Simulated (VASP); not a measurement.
Input of a VASP 6.6.1 run:

The input INCAR:

```
SYSTEM = Ca
PREC = Accurate
ENCUT = 520
EDIFF = 1E-8
ISMEAR = -1
SIGMA = 0.05
LREAL = .FALSE.
LASPH = .TRUE.
NELM = 100
ALGO = Normal
ISIF = 2
LWAVE = .FALSE.
LCHARG = .FALSE.
GGA = PE
LEFG = .TRUE.
NBANDS = 11
```

File KPOINTS:

```
regular mesh
0
G
  13 13 13
  0 0 0
```

The input POSCAR:

```
Ca
1.0
    3.5778710112      0.0000000000      0.0000000000
    0.0000000000      3.5778710112      0.0000000000
    0.0000000000      0.0000000000      3.5778710112
Ca
1
Direct
    0.0000000000      0.0000000000      0.0000000000
```

Potentials or basis: VASP PAW PBE potentials, release 64 (Ca_sv).

The run is started by

```sh
$ cat potpaw_PBE.64/Ca_sv/POTCAR > POTCAR
$ mpirun -np 1 vasp_std > vasp.out
```

Question: Estimate the band gap on the k mesh.

Answer: Zero (bands 5 and 6 overlap by 1.03 eV).

Question: What does it give for the pressure?

Answer: -0.5 GPa.

Run time: the VASP run behind this needed 28 s on one MPI rank of Intel Xeon Platinum 8259CL (Skylake/Cascade Lake). The host was shared with other jobs, which can slow a run.
